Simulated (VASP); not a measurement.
Write the native input for VASP 6.6.1 that does the following.

- Task: single point
- Functional: HSE06
- Potentials or basis: VASP PAW PBE potentials, release 64 (Ce, O)
- Cutoff: 520 eV
- k mesh: 6 × 6 × 6
- Occupations: gaussian, width 0.01 eV
- Spin: no spin polarisation
- Dipole correction: no
- Grid for exact exchange (PRECFOCK): Normal
- Further INCAR settings: ALGO = Normal; EDIFF = 1e-06; NBANDS = 19
- Share of exact exchange: 0.25
- Screening parameter: 0.2079 1/Å

The system is CeO2.

```
Ce O
1.0
     0.00000    2.71865    2.71865
     2.71865    0.00000    2.71865
     2.71865    2.71865    0.00000
Ce O
1 2
Direct
  0.00000 0.00000 0.00000
  0.25000 0.25000 0.25000
  0.75000 0.75000 0.75000
```

One way to write it, as run:

POSCAR

```
CeO2
1.0
    0.0000000000      2.7186496227      2.7186496227
    2.7186496227      0.0000000000      2.7186496227
    2.7186496227      2.7186496227      0.0000000000
Ce O
1 2
Direct
    0.0000000000      0.0000000000      0.0000000000
    0.2500000000      0.2500000000      0.2500000000
    0.7500000000      0.7500000000      0.7500000000
```

INCAR.step1

```
  PREC = Accurate
  ENCUT = 520
  EDIFF = 1E-5
  ISMEAR = 0
  SIGMA = 0.01
  LREAL = F
  LASPH = T
  NELM = 200
  ALGO = Normal
  ISIF = 2
  LWAVE = T
  LCHARG = F
  NBANDS = 19
  GGA = PE
  GGA_COMPAT = F
  LMAXMIX = 6
```

INCAR.step2

```
  PREC = Accurate
  ENCUT = 520
  EDIFF = 1E-6
  ISMEAR = 0
  SIGMA = 0.01
  LREAL = F
  LASPH = T
  NELM = 200
  ALGO = Normal
  ISIF = 2
  LWAVE = F
  LCHARG = F
  GGA = PE
  LHFCALC = T
  HFSCREEN = 0.2079
  PRECFOCK = Normal
  NBANDS = 19
  ISTART = 1
  GGA_COMPAT = F
  LMAXMIX = 6
```

KPOINTS

```
regular mesh
0
Gamma
  6 6 6
```

Potentials or basis: VASP PAW PBE potentials, release 64 (Ce, O).

Run with:

```console
$ cat potpaw_PBE.64/Ce/POTCAR potpaw_PBE.64/O/POTCAR > POTCAR
$ cp INCAR.step1 INCAR
$ mpirun -np 1 vasp_std > vasp.out
$ cp INCAR.step2 INCAR
$ mpirun -np 1 vasp_std > vasp.out
```

Results of the run:

```
Pressure               : -4.7 GPa
Band gap on the k mesh : 3.61 eV (least direct gap 3.75 eV)
```

Caveat: the cell stands under tension; the PAW data sets were made with another functional, which shifts forces and pressure a little; spin-orbit coupling is left out, which moves the levels of the heavy elements.

Wall time 51 min on 1 thread of AMD EPYC 9R45 96-Core Processor (Zen 5) (shared host), peak memory 0.27 GiB.
